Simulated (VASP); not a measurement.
# Si2W (I4/mmm) in VASP: notebook

Si2W is run at these levels: r2SCAN+rVV10; tasks: single point.

Everything below comes from runs of VASP 6.6.1. Logs are shortened: lines on timing, memory, paths and dates and some standing lists are left out, and cuts for length are marked.

**1. The cell of the first run**

Symmetry: I4/mmm, No. 139, tetragonal system. Conventional cell: a = 3.215 Å, b = 3.215 Å, c = 7.802 Å, α = 90.00°, β = 90.00°, γ = 90.00°. Within 3.4 Å of Si (site symmetry 4mm) lie 9 Si at 2.57 to 3.21 Å and 5 W at 2.61 Å. W (site symmetry 4/mmm) has 10 Si at 2.61 Å and 4 W at 3.21 Å within 3.4 Å.

**2. Single point, r2SCAN+rVV10**

The input, POSCAR:

```
Si2W
1.0
   -1.6073666700      1.6073666700      3.9010319200
    1.6073666700     -1.6073666700      3.9010319200
    1.6073666700      1.6073666700     -3.9010319200
Si W
2 1
Direct
    0.3349898400      0.3349898400      0.0000000000
    0.6650101600      0.6650101600      0.0000000000
    0.0000000000      0.0000000000      0.0000000000
```

The input, INCAR.step1:

```
SYSTEM = Si2W
PREC = Accurate
ENCUT = 550
ISMEAR = 0
SIGMA = 0.1
LREAL = .FALSE.
LASPH = .TRUE.
NELM = 120
NBANDS = 18
GGA = PE
ALGO = Normal
EDIFF = 1E-5
LWAVE = .TRUE.
LCHARG = .FALSE.
GGA_COMPAT = .FALSE.
```

The input, INCAR.step2:

```
SYSTEM = Si2W
PREC = Accurate
ENCUT = 550
EDIFF = 1E-6
ISMEAR = 0
SIGMA = 0.1
LREAL = .FALSE.
LASPH = .TRUE.
NELM = 120
ALGO = Normal
ISIF = 2
LWAVE = .FALSE.
LCHARG = .TRUE.
METAGGA = R2SCAN
LMIXTAU = .TRUE.
LUSE_VDW = .TRUE.
IVDW_NL = 2
BPARAM = 11.95
CPARAM = 0.0093
LELF = .TRUE.
LVHAR = .TRUE.
NBANDS = 18
ISTART = 1
GGA_COMPAT = .FALSE.
```

The input, KPOINTS:

```
Automatic mesh
0
G
  8 8 8
  0 0 0
```

Potentials or basis: VASP PAW PBE potentials, release 64 (Si, W_sv).

Started as:

```bash
> cat potpaw_PBE.64/Si/POTCAR potpaw_PBE.64/W_sv/POTCAR > POTCAR
> cp INCAR.step1 INCAR
> mpirun -np 1 vasp_std > vasp.out
> cp INCAR.step2 INCAR
> mpirun -np 1 vasp_std > vasp.out
```

OUTCAR:

```text
SYSTEM = Si2W
   PREC = Accurate
   ENCUT = 550
   EDIFF = 1E-6
   ISMEAR = 0
   LREAL = .FALSE.
   LASPH = .TRUE.
   NELM = 120
   ISIF = 2
   METAGGA = R2SCAN
   IVDW_NL = 2
   BPARAM = 11.95
   ISTART = 1

 ion  position               nearest neighbor table
   1  0.335  0.335  0.000-   2 2.57   3 2.61   3 2.61   3 2.61   3 2.61   3 2.61   2 2.63   2 2.63
                             2 2.63   2 2.63
   2  0.665  0.665  0.000-   1 2.57   3 2.61   3 2.61   3 2.61   3 2.61   3 2.61   1 2.63   1 2.63
                             1 2.63   1 2.63
   3  0.000  0.000  0.000-   2 2.61   2 2.61   2 2.61   1 2.61   2 2.61   1 2.61   1 2.61   1 2.61
                             1 2.61   2 2.61

  LATTYP: Found a body centered tetragonal cell.
 ALAT       =     3.2147333400
 C/A-ratio  =     2.4269707670

  Lattice vectors:

 A1 = (  -1.6073666700,   1.6073666700,   3.9010319200)
 A2 = (   1.6073666700,  -1.6073666700,   3.9010319200)
 A3 = (   1.6073666700,   1.6073666700,  -3.9010319200)

Analysis of symmetry for initial positions (statically):
=====================================================================
 Subroutine PRICEL returns:
 Original cell was already a primitive cell.

 Routine SETGRP: Setting up the symmetry group for a
 body centered tetragonal supercell.

 Subroutine GETGRP returns: Found 16 space group operations
 (whereof 16 operations were pure point group operations)
 out of a pool of 16 trial point group operations.

The static configuration has the point symmetry D_4h.

Analysis of symmetry for dynamics (positions and initial velocities):
=====================================================================
 Subroutine PRICEL returns:
 Original cell was already a primitive cell.

 Routine SETGRP: Setting up the symmetry group for a
 body centered tetragonal supercell.

 Subroutine GETGRP returns: Found 16 space group operations
 (whereof 16 operations were pure point group operations)
 out of a pool of 16 trial point group operations.

The dynamic configuration has the point symmetry D_4h.

 Subroutine INISYM returns: Found 16 space group operations
 (whereof 16 operations are pure point group operations),
 and found     1 'primitive' translations

----------------------------------------------------------------------------------------

                                     Primitive cell

  volume of cell :      40.3153

  direct lattice vectors                    reciprocal lattice vectors
    -1.607366670  1.607366670  3.901031920     0.000000000  0.311067791  0.128171215
     1.607366670 -1.607366670  3.901031920     0.311067791  0.000000000  0.128171215
     1.607366670  1.607366670 -3.901031920     0.311067791  0.311067791  0.000000000

  length of vectors
     4.515008889  4.515008889  4.515008889     0.336438748  0.336438748  0.439916289

  position of ions in fractional coordinates (direct lattice)
     0.334989840  0.334989840  0.000000000
     0.665010160  0.665010160  0.000000000
     0.000000000  0.000000000  0.000000000

  ion indices of the primitive-cell ions
   primitive index   ion index
                 1           1
                 2           2
                 3           3

----------------------------------------------------------------------------------------

 KPOINTS: Automatic mesh

Automatic generation of k-mesh.
 Grid dimensions read from file:
 generate k-points for:    8    8    8

 Generating k-lattice:

  Cartesian coordinates                     Fractional coordinates (reciprocal lattice)
     0.000000000  0.038883474  0.016021402     0.125000000  0.000000000 -0.000000000
     0.038883474  0.000000000  0.016021402     0.000000000  0.125000000 -0.000000000
     0.038883474  0.038883474  0.000000000     0.000000000  0.000000000  0.125000000

  Length of vectors
     0.042054843  0.042054843  0.054989536

  Shift w.r.t. Gamma in fractional coordinates (k-lattice)
     0.000000000  0.000000000  0.000000000

 Subroutine IBZKPT returns following result:
 ===========================================

 Found     59 irreducible k-points:

 Following reciprocal coordinates:
            Coordinates               Weight
  0.000000  0.000000  0.000000      1.000000
  0.125000 -0.000000  0.000000      8.000000
  0.250000 -0.000000  0.000000      8.000000
  0.375000 -0.000000  0.000000      8.000000
  0.500000 -0.000000  0.000000      4.000000
  0.125000  0.125000  0.000000      8.000000
[... 16 lines left out ...]
  0.250000  0.125000  0.125000     16.000000
  0.375000  0.125000  0.125000      8.000000
 [... further k-points ...]
   k-points           NKPTS =     59   k-points in BZ     NKDIM =     59   number of bands    NBANDS=     18
   number of dos      NEDOS =    301   number of ions     NIONS =      3
   total plane-waves  NPLWV =  46656
   dimension x,y,z NGX =    36 NGY =   36 NGZ =   36
   dimension x,y,z NGXF=    72 NGYF=   72 NGZF=   72
   ions per type =               2   1
   NGX,Y,Z   is equivalent  to a cutoff of  13.26, 13.26, 13.26 a.u.
   NGXF,Y,Z  is equivalent  to a cutoff of  26.51, 26.51, 26.51 a.u.
 SYSTEM =  Si2W
   PREC   = accura    normal or accurate (medium, high low for compatibility)
   ISTART =      1    job   : 0-new  1-cont  2-samecut
   ICHARG =      0    charge: 1-file 2-atom 10-const
   ISPIN  =      1    spin polarized calculation?
   LNONCOLLINEAR =      F non collinear calculations
   LSORBIT =      F    spin-orbit coupling
   LASPH  =      T    aspherical Exc in radial PAW
   ENCUT  =  550.0 eV  40.42 Ry    6.36 a.u.   8.63  8.63  8.63*2*pi/ulx,y,z
   NELM   =    120;   NELMIN=  2; NELMDL=  0     # of ELM steps
   EDIFF  = 0.1E-05   stopping-criterion for ELM
   LREAL  =      F    real-space projection
   EDIFFG = 0.1E-04   stopping-criterion for IOM
   NSW    =      0    number of steps for IOM
   IBRION =     -1    ionic relax: 0-MD 1-quasi-New 2-CG
   NFREE  =      0    steps in history (QN), initial steepest desc. (CG)
   ISIF   =      2    stress and relaxation
   ISYM   =      2    0-nonsym 1-usesym 2-fastsym
   POTIM  = 0.5000    time-step for ionic-motion
   TEBEG  =    0.0;   TEEND  =   0.0 temperature during run
   PSTRESS=    0.0 pullay stress
   NELECT =      22.0000    total number of electrons
   NUPDOWN=      -1.0000    fix difference up-down
   EMIN   =  10.00;   EMAX   =-10.00  energy-range for DOS
   EFERMI =   0.00;   METHOD = LEGACY
   ISMEAR =     0;   SIGMA  =   0.10  broadening in eV -4-tet -1-fermi 0-gaus
   EFERMI_NEDOS =   21; number of points for ismear=-14 and -15
   IALGO  =     38    algorithm
   IMIX   =      4    mixing-type and parameters
     AMIX     =   0.40;   BMIX     =  1.00
     AMIX_MAG =   1.60;   BMIX_MAG =  1.00
  volume/ion in A,a.u.               =      13.44        90.69
  Fermi-wavevector in a.u.,A,eV,Ry     =   1.337804  2.528084 24.350624  1.789720
  Thomas-Fermi vector in A             =   2.466324
   LORBIT       =      0    0 simple, 1 ext, 2 COOP (PROOUT), +10 PAW based schemes
   METAGGA = R2SCAN    functional components
   LHFCALC =     F    Hartree Fock is set to
   AEXX    =    0.0000 exact exchange contribution
   IVDW_NL    =     2    kernel type
   BPARAM     =11.9500
   IVDW    =     0    specifies the selected vdW correction
   LEPSILON=     F    determine dielectric tensor
   LRPA    =     F    only Hartree local field effects (RPA)
 non-spin polarized calculation
 Gauss-broadening in eV      SIGMA  =   0.10
  energy-cutoff  :      550.00
  volume of cell :       40.32
 maximum number of plane-waves:      1203
   NGX = 17   NGY = 17   NGZ = 17

 number of electron      21.9999999 magnetization

 Free energy of the ion-electron system (eV)
  ---------------------------------------------------
  ext. energy  EPLUGINS =         0.00000000
  ---------------------------------------------------
  free energy    TOTEN  =       -69.53440567 eV

  energy without entropy =      -69.53352933  energy(sigma->0) =      -69.53396750

 E-fermi :  11.8357     XC(G=0): -13.5293

 val. band max:       11.6828285473   @ k =  -0.3750   0.3750   0.3750
 cond. band min:      11.8782379258   @ k =  -0.3750   0.5000   0.3750
 fundamental gap:      0.1954093785
 Fermi energy:        11.8356504905

 k-point     1 :       0.0000    0.0000    0.0000
  band No.  band energies     occupation
      1     -63.7677      2.00000
      2     -27.4041      2.00000
      3     -27.3704      2.00000
      4     -27.3704      2.00000
      5      -2.9246      2.00000
      6       4.7006      2.00000
[... 10 lines left out ...]
     17      17.9819      0.00000
     18      17.9819      0.00000

 k-point     2 :       0.1250   -0.0000    0.0000
  band No.  band energies     occupation
      1     -63.7664      2.00000
      2     -27.4058      2.00000
      3     -27.4014      2.00000
      4     -27.3671      2.00000
      5      -2.6102      2.00000
      6       4.7164      2.00000
[... 10 lines left out ...]
     17      18.0714      0.00000
     18      18.9975      0.00000

 k-point     3 :       0.2500   -0.0000    0.0000
  band No.  band energies     occupation
      1     -63.7633      2.00000
      2     -27.4900      2.00000
      3     -27.3952      2.00000
      4     -27.3592      2.00000
      5      -1.7016      2.00000
      6       4.4319      2.00000
[... 10 lines left out ...]
     17      19.2990      0.00000
     18      21.0979      0.00000

 k-point     4 :       0.3750   -0.0000    0.0000
  band No.  band energies     occupation
      1     -63.7601      2.00000
      2     -27.5731      2.00000
      3     -27.3888      2.00000
      4     -27.3513      2.00000
      5      -0.2997      2.00000
      6       3.1808      2.00000
[... 375 lines left out ...]
      4     -27.3833      2.00000
      5      -0.7702      2.00000
      6       4.7132      2.00000
[... 10 lines left out ...]
     17      17.5303      0.00000
     18      20.9928      0.00000

 k-point    23 :       0.2500    0.1250    0.1250
  band No.  band energies     occupation
      1     -63.7558      2.00000
      2     -27.5565      2.00000
      3     -27.4651      2.00000
      4     -27.3763      2.00000
      5       0.4758      2.00000
      6       3.6138      2.00000
[... 10 lines left out ...]
     17      18.7178      0.00000
     18      20.9173      0.00000

 k-point    24 :       0.3750    0.1250    0.1250
  band No.  band energies     occupation
      1     -63.7546      2.00000
      2     -27.5896      2.00000
      3     -27.4610      2.00000
      4     -27.3735      2.00000
      5       1.7568      2.00000
      6       2.2985      2.00000
[... 10 lines left out ...]
     17      19.3445      0.00000
     18      20.8339      0.00000

 [... further k-points ...]

------------------------ aborting loop because EDIFF is reached ----------------------------------------

  FORCE on cell =-STRESS in cart. coord.  units (eV):
  Direction    XX          YY          ZZ          XY          YZ          ZX
  --------------------------------------------------------------------------------------
  -------------------------------------------------------------------------------------
  Total       -0.2435447     -0.2435447     -0.2180185      0.0000000      0.0000000      0.0000000
  in kB       -9.6787625     -9.6787625     -8.6643206      0.0000000      0.0000000      0.0000000
  external PRESSURE =      -9.3406152 kB  Pullay stress =       0.0000000 kB

 VOLUME and BASIS-vectors are now :
 -----------------------------------------------------------------------------
  energy-cutoff  :      550.00
  volume of cell :       40.32
      direct lattice vectors                 reciprocal lattice vectors
    -1.607366670  1.607366670  3.901031920     0.000000000  0.311067791  0.128171215
     1.607366670 -1.607366670  3.901031920     0.311067791  0.000000000  0.128171215
     1.607366670  1.607366670 -3.901031920     0.311067791  0.311067791  0.000000000

 POSITION                                       TOTAL-FORCE (eV/Angst)
 -----------------------------------------------------------------------------------
      0.00000      0.00000      2.61361        -0.000000     -0.000000      0.000327
      0.00000      0.00000      5.18845         0.000000      0.000000     -0.000327
      0.00000      0.00000      0.00000         0.000000      0.000000      0.000000
 -----------------------------------------------------------------------------------
    total drift:                               -0.000000      0.000000      0.000000

  FREE ENERGIE OF THE ION-ELECTRON SYSTEM (eV)
  ---------------------------------------------------
  free  energy   TOTEN  =       -69.5344056710 eV

  energy  without entropy=      -69.5335293346  energy(sigma->0) =      -69.53396750
```

Run time: 11 min. Hardware: 1 thread of Oxide Virtual Turin-like, shared host; peak memory 0.37 GiB.

Results:

* Free energy: -69.5344 eV
* Pressure: -0.9 GPa
* Band gap on the k mesh: zero (bands 11 and 12 overlap by 1.21 eV)

Levels at points of the mesh, in eV from the Fermi level:
| k point | band 8 | band 9 | band 10 | band 11 | band 12 | band 13 | band 14 | band 15 |
| --- | --- | --- | --- | --- | --- | --- | --- | --- |
| (0.00, 0.00, 0.00) | -3.28 | -2.94 | -2.94 | 0.71 | 3.13 | 3.28 | 3.28 | 3.28 |
| (0.50, 0.00, 0.00) | -5.10 | -2.90 | -2.75 | -0.38 | 3.04 | 3.11 | 4.32 | 4.96 |
| (0.50, 0.50, 0.00) | -5.57 | -5.21 | -3.33 | -1.90 | 3.20 | 3.40 | 3.53 | 4.33 |
| (0.50, 0.50, 0.50) | -2.56 | -0.86 | -0.86 | -0.41 | -0.41 | 0.90 | 5.07 | 5.68 |

Caveat: the PAW data sets were made with another functional, which shifts forces and pressure a little; spin-orbit coupling is left out, which moves the levels of the heavy elements.

**3. Single point, r2SCAN+rVV10**

This run uses another cell than the first one, of 13.36 Å³/atom.

The input, POSCAR:

```
Si2W
1.0
   -1.6030792292      1.6030792292      3.8988286140
    1.6030792292     -1.6030792292      3.8988286140
    1.6030792292      1.6030792292     -3.8988286140
Si W
2 1
Direct
    0.3347405802      0.3347405802      0.0000000000
    0.6652594198      0.6652594198      0.0000000000
    0.0000000000      0.0000000000      0.0000000000
```

The input, INCAR.step1:

```
  PREC = Accurate
  ENCUT = 550
  ISMEAR = 0
  SIGMA = 0.1
  LREAL = F
  LASPH = T
  NELM = 120
  NBANDS = 18
  GGA = PE
  ALGO = Normal
  EDIFF = 1E-5
  LWAVE = T
  LCHARG = F
  GGA_COMPAT = F
```

The input, INCAR.step2:

```
  PREC = Accurate
  ENCUT = 550
  EDIFF = 1E-6
  ISMEAR = 0
  SIGMA = 0.1
  LREAL = F
  LASPH = T
  NELM = 120
  ALGO = Normal
  ISIF = 2
  LWAVE = F
  LCHARG = F
  METAGGA = R2SCAN
  LMIXTAU = T
  LUSE_VDW = T
  IVDW_NL = 2
  BPARAM = 11.95
  CPARAM = 0.0093
  NBANDS = 18
  ISTART = 1
  GGA_COMPAT = F
```

The input, KPOINTS:

```
regular mesh
0
Gamma
  18 18 18
```

Potentials or basis: VASP PAW PBE potentials, release 64 (Si, W_sv).

Started as:

```bash
> cat potpaw_PBE.64/Si/POTCAR potpaw_PBE.64/W_sv/POTCAR > POTCAR
> cp INCAR.step1 INCAR
> mpirun -np 1 vasp_std > vasp.out
> cp INCAR.step2 INCAR
> mpirun -np 1 vasp_std > vasp.out
```

OUTCAR:

```text
PREC = Accurate
   ENCUT = 550
   EDIFF = 1E-6
   ISMEAR = 0
   LREAL = F
   LASPH = T
   NELM = 120
   ISIF = 2
   METAGGA = R2SCAN
   IVDW_NL = 2
   BPARAM = 11.95
   ISTART = 1

 ion  position               nearest neighbor table
   1  0.335  0.335  0.000-   2 2.58   3 2.61   3 2.61   3 2.61   3 2.61   3 2.61   2 2.62   2 2.62
                             2 2.62   2 2.62
   2  0.665  0.665  0.000-   1 2.58   3 2.61   3 2.61   3 2.61   3 2.61   3 2.61   1 2.62   1 2.62
[... 706 lines left out ...]

  FORCE on cell =-STRESS in cart. coord.  units (eV):
  Direction    XX          YY          ZZ          XY          YZ          ZX
  --------------------------------------------------------------------------------------
  -------------------------------------------------------------------------------------
  Total        0.1233345      0.1233345      0.0501365      0.0000000      0.0000000      0.0000000
  in kB        4.9304999      4.9304999      2.0042903      0.0000000      0.0000000      0.0000000
  external PRESSURE =       3.9550967 kB  Pullay stress =       0.0000000 kB

 VOLUME and BASIS-vectors are now :
 -----------------------------------------------------------------------------
  energy-cutoff  :      550.00
  volume of cell :       40.08
      direct lattice vectors                 reciprocal lattice vectors
    -1.603079229  1.603079229  3.898828614     0.000000000  0.311899743  0.128243647
     1.603079229 -1.603079229  3.898828614     0.311899743  0.000000000  0.128243647
     1.603079229  1.603079229 -3.898828614     0.311899743  0.311899743  0.000000000

 POSITION                                       TOTAL-FORCE (eV/Angst)
 -----------------------------------------------------------------------------------
      0.00000      0.00000      2.61019        -0.000000     -0.000000     -0.010169
      0.00000      0.00000      5.18746         0.000000      0.000000      0.010169
      0.00000      0.00000      0.00000         0.000000      0.000000      0.000000
 -----------------------------------------------------------------------------------
    total drift:                               -0.000000     -0.000000      0.000000

  FREE ENERGIE OF THE ION-ELECTRON SYSTEM (eV)
  ---------------------------------------------------
  free  energy   TOTEN  =       -69.5329918868 eV

  energy  without entropy=      -69.5321612892  energy(sigma->0) =      -69.53257659
```

OUTCAR.step1:

```text
PREC = Accurate
   ENCUT = 550
   ISMEAR = 0
   LREAL = F
[... 733 lines left out ...]
      0.00000      0.00000      2.61019        -0.000000     -0.000000     -0.094432
      0.00000      0.00000      5.18746         0.000000      0.000000      0.094432
      0.00000      0.00000      0.00000        -0.000000     -0.000000      0.000000
 -----------------------------------------------------------------------------------
    total drift:                               -0.000000     -0.000000      0.000000

  FREE ENERGIE OF THE ION-ELECTRON SYSTEM (eV)
  ---------------------------------------------------
  free  energy   TOTEN  =       -24.7989979563 eV

  energy  without entropy=      -24.7981299950  energy(sigma->0) =      -24.79856398
```

OSZICAR.step1:

```text
N       E                     dE             d eps       ncg     rms          rms(c)
DAV:   1     0.135494985117E+03    0.13549E+03   -0.11239E+04 17280   0.129E+03
DAV:   2    -0.209573766928E+02   -0.15645E+03   -0.15277E+03 19694   0.331E+02
DAV:   3    -0.256117658304E+02   -0.46544E+01   -0.45941E+01 21642   0.509E+01
DAV:   4    -0.256530156824E+02   -0.41250E-01   -0.41183E-01 20504   0.505E+00
DAV:   5    -0.256534509893E+02   -0.43531E-03   -0.43528E-03 20460   0.556E-01    0.259E+01
DAV:   6    -0.248999611576E+02    0.75349E+00   -0.33916E+00 18596   0.131E+01    0.904E+00
DAV:   7    -0.248207757329E+02    0.79185E-01   -0.21234E-01 18548   0.262E+00    0.458E+00
DAV:   8    -0.247994750279E+02    0.21301E-01   -0.40019E-02 19570   0.158E+00    0.331E-01
DAV:   9    -0.247990869176E+02    0.38811E-03   -0.99489E-04 19970   0.254E-01    0.194E-01
DAV:  10    -0.247990035540E+02    0.83364E-04   -0.25681E-04 20506   0.138E-01    0.401E-02
DAV:  11    -0.247989979563E+02    0.55977E-05   -0.33062E-05 18504   0.412E-02
   1 F= -.24798998E+02 E0= -.24798564E+02  d E =-.867961E-03
```

Wall time 71 min (1 thread of Oxide Virtual Turin-like, shared host); peak memory 0.63 GiB.

Results:

| Quantity | Value |
| --- | --- |
| Free energy | -69.5330 eV |
| Pressure | 0.4 GPa |
| Largest force | 0.010 eV/Å |
| Band gap on the k mesh | zero (bands 11 and 12 overlap by 1.31 eV) |

Forces in eV/Å, atoms in the order of the input:
```
Si   0.000  0.000 -0.010
Si   0.000  0.000  0.010
W    0.000  0.000  0.000
```

Stress tensor (GPa, compression positive):
```
0.49 0.00 0.00
0.00 0.49 0.00
0.00 0.00 0.20
```

Caveat: the PAW data sets were made with another functional, which shifts forces and pressure a little; spin-orbit coupling is left out, which moves the levels of the heavy elements.

The gap in the log of VASP goes by the Fermi energy; the results here count the filled bands.